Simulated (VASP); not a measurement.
## CoSi6: relaxation of the atoms with PBEsol

System: CoSi6, a slab with vacuum.

```xyz
7
Lattice="3.8417 0.0000 0.0000 -1.9209 3.3270 0.0000 0.0000 0.0000 26.0577" Properties=species:S:1:pos:R:3 pbc="T T T"
Si    0.0000    2.2180    8.5000
Si    0.0000    0.0000    9.2842
Si    0.0000    0.0000   11.6367
Si    1.9209    1.1090   12.4013
Si    1.9209    1.1090   14.8134
Si    0.0000    2.2180   15.4874
Co    0.0000    2.2180   17.8674
```

```
Program                   : VASP 6.6.1
Task                      : relaxation of the atoms
Functional                : PBEsol
Potentials or basis       : VASP PAW PBE potentials, release 64 (Si, Co)
Cutoff                    : 520 eV
k mesh                    : 9 × 9 × 1
Occupations               : gaussian, width 0.05 eV
Spin                      : collinear spin, ferromagnetic start
Starting moments          : [0.0, 0.0, 0.0, 0.0, 0.0, 0.0, 3.0] μB
Dipole correction         : yes
Atoms held fixed (from 0) : [0, 1, 2]
Further INCAR settings    : ALGO = Normal; EDIFF = 1e-07; IBRION = 2; EDIFFG = -0.03; NSW = 90
```

- Energy gained by relaxing: 22.8 meV/atom
- Ionic steps: 9
- Net moment: 1.89 μB per cell
- Site moments: Si -0.00, +0.01, -0.02 (each value once); Co +1.89 μB
- Valence electrons inside the program's atomic spheres: Si 1.65, 1.67, 1.69, 1.68 (each value once); Co 7.84

Step by step:
```
step  energy change (eV)  largest force on free atoms (eV/Å)  pressure (GPa)
   1              0.0000                              1.5290           -1.02
   2             -0.1401                              0.5603           -0.94
   3             -0.1558                              0.2255           -0.85
   4             -0.1559                              0.2020           -0.86
   5             -0.1583                              0.0702           -0.82
   6             -0.1585                              0.0929           -0.81
   7             -0.1591                              0.0442           -0.81
   8             -0.1593                              0.0632           -0.80
   9             -0.1596                              0.0300           -0.77
```

Final structure:
```yaml
crystal:
  lattice:
    - [3.84172, 0.00000, 0.00000]
    - [-1.92086, 3.32702, 0.00000]
    - [0.00000, 0.00000, 26.05768]
  atoms:
    - { symbol: Si, position: [0.33333, 0.66667, 0.32620] }
    - { symbol: Si, position: [0.00000, 0.00000, 0.35629] }
    - { symbol: Si, position: [0.00000, 0.00000, 0.44658] }
    - { symbol: Si, position: [0.66667, 0.33333, 0.47667] }
    - { symbol: Si, position: [0.66667, 0.33333, 0.56753] }
    - { symbol: Si, position: [0.33333, 0.66667, 0.59789] }
    - { symbol: Co, position: [0.33333, 0.66667, 0.68176] }
```

Levels at points of the mesh, in eV from the Fermi level:
Spin up:
```
           k point  band 15  band 16  band 17  band 18  band 19  band 20
(0.00, 0.00, 0.00)    -0.34    -0.07     0.03     0.03     1.04     1.76
```
Spin down:
```csv
k point,band 12,band 13,band 14,band 15,band 16,band 17,band 18,band 19,band 20,band 21
"(0.00, 0.00, 0.00)",-0.19,-0.19,0.02,0.02,0.14,0.30,0.30,1.10,1.76,2.63
```

Wall time 15 min on 4 MPI ranks on Intel(R) Xeon(R) 6975P-C (Granite Rapids), on a shared host, peak memory 0.66 GiB a rank.

Caveat: the PAW data sets were made with another functional, which shifts forces and pressure a little.
